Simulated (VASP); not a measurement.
## Ta2N: single point with PBEsol

Crystal: Ta2N.

```
CELL_PARAMETERS angstrom
5.42202 0.00000 0.00000
-2.71101 4.69561 0.00000
0.00000 0.00000 4.76522
ATOMIC_POSITIONS crystal
Ta 0.66680 0.66680 0.75279
Ta 0.00000 0.33320 0.75279
Ta 0.33320 0.00000 0.75279
Ta 0.33320 0.33320 0.24721
Ta 0.00000 0.66680 0.24721
Ta 0.66680 0.00000 0.24721
N 0.66667 0.33333 0.50000
N 0.33333 0.66667 0.50000
N 0.00000 0.00000 0.00000
```

This cell differs from its parent crystal: strain +0.030 along x and y, -0.030 along z.

```yaml
Program: VASP 6.6.1
Task: single point
Functional: PBEsol
Potentials_or_basis: VASP PAW PBE potentials, release 64 (Ta_pv, N)
Cutoff: 520 eV
k_mesh: 12 × 12 × 8
Occupations: gaussian, width 0.15 eV
Spin: no spin polarisation
```

| Property | Result |
| --- | --- |
| Pressure | -7.1 GPa |
| Largest force | 0.127 eV/Å |
| Band gap on the k mesh | zero (an odd number of electrons rules out a gap without spin polarisation) |

Forces in eV/Å, atoms in the order of the input:
```
Ta   0.037  0.064 -0.103
Ta   0.037 -0.064 -0.103
Ta  -0.074  0.000 -0.103
Ta  -0.037 -0.064  0.103
Ta  -0.037  0.064  0.103
Ta   0.074  0.000  0.103
N    0.000  0.000  0.000
N    0.000  0.000  0.000
N    0.000  0.000  0.000
```

Stress tensor (GPa, compression positive):
```
-12.61   0.00   0.00
  0.00 -12.61   0.00
  0.00   0.00   3.90
```

Levels at points of the mesh, in eV from the Fermi level:
```
           k point  band 37  band 38  band 39  band 40  band 41  band 42  band 43  band 44  band 45  band 46
(0.00, 0.00, 0.00)    -1.46    -0.51    -0.51    -0.38    -0.12    -0.12    -0.06     0.25     0.25     1.58
(0.50, 0.00, 0.00)    -2.17    -2.03    -1.35     0.37     0.49     1.26     1.33     1.56     2.17     2.26
(0.00, 0.00, 0.50)    -1.80    -1.55    -1.55    -1.51    -0.65     0.51     0.51     0.95     1.70     1.70
(0.50, 0.00, 0.50)    -2.02    -1.21    -1.20    -0.57    -0.33    -0.06     0.02     0.74     0.89     2.45
```

It took 18 min on 1 thread of Intel(R) Xeon(R) Platinum 8488C (Sapphire Rapids), on a shared host, peak memory 0.63 GiB.

Caveat: the cell differs from its parent crystal (strain +0.030 along x and y, -0.030 along z); the stress differs along the axes, from -13 to 4 GPa; the PAW data sets were made with another functional, which shifts forces and pressure a little; spin-orbit coupling is left out, which moves the levels of the heavy elements.
